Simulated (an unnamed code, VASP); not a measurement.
# Two plane-wave programs on Na

Contents of POSCAR:

```
Na
1.0
    0.0000000000      2.6536688996      2.6536688996
    2.6536688996      0.0000000000      2.6536688996
    2.6536688996      2.6536688996      0.0000000000
Na
1
Direct
    0.0000000000      0.0000000000      0.0000000000
```

INCAR.step1

```
PREC = Accurate ; ENCUT = 520
EDIFF = 1E-5 ; ISMEAR = 0
SIGMA = 0.05 ; LREAL = F
LASPH = T ; NELM = 100
ALGO = Normal ; ISIF = 2
LWAVE = T ; LCHARG = F
NBANDS = 10 ; GGA = PE
```

INCAR.step2

```
PREC = Accurate ; ENCUT = 520
EDIFF = 1E-6 ; ISMEAR = 0
SIGMA = 0.05 ; LREAL = F
LASPH = T ; NELM = 100
ALGO = Normal ; ISIF = 2
LWAVE = F ; LCHARG = F
GGA = PE ; LHFCALC = T
HFSCREEN = 0.2079 ; PRECFOCK = Normal
NBANDS = 10 ; ISTART = 1
```

KPOINTS

```
Automatic mesh
0
Gamma
  8 8 8
```

Input for the unnamed code:

```yaml
crystal:
  lattice:
    - [0.0, 2.6536688996, 2.6536688996]
    - [2.6536688996, 0.0, 2.6536688996]
    - [2.6536688996, 2.6536688996, 0.0]
  atoms:
    - { symbol: Na, position: [0.0, 0.0, 0.0] }
basis:
  ecutwfc: 600
  ecutrho_ratio: 5
kpoints:
  mp_grid: { grid: [8, 8, 8] }
hamiltonian:
  xc: hse06
scf:
  occupations: { method: gaussian, width: 0.05 }
output:
  forces: true
  stress: true
  eigenvalues: true
```

Alike in both runs: task single point; functional HSE06; k mesh 8 × 8 × 8; occupations gaussian, width 0.05 eV; no spin polarisation.

```csv
,VASP,unnamed code
version,VASP 6.6.1,unnamed code
potentials or method,"VASP PAW PBE potentials, release 64 (Na_pv)","scalar-relativistic, plane waves, PAW"
plane-wave cutoff (eV),520,600
valence electrons in the cell,7,9
```

The unnamed code gave:

* gap on the k mesh at the Fermi level (eV): none
* pressure (GPa): 0.1

Question: Estimate VASP's values.

Answer: gap on the k mesh at the Fermi level (eV): none; pressure (GPa): 0.0.

A gap of «none» marks a metal or a gap that the smearing closes. With one functional, cell and mesh, what is left measures potentials, basis and numerics. VASP's potentials hold 7 valence electrons a cell and the unnamed code's 9, so a difference there can come from the potentials and not from the codes. The unnamed code's warnings: filled band counts differ across k points, stress exchange threshold loose, stress scf threshold loose.
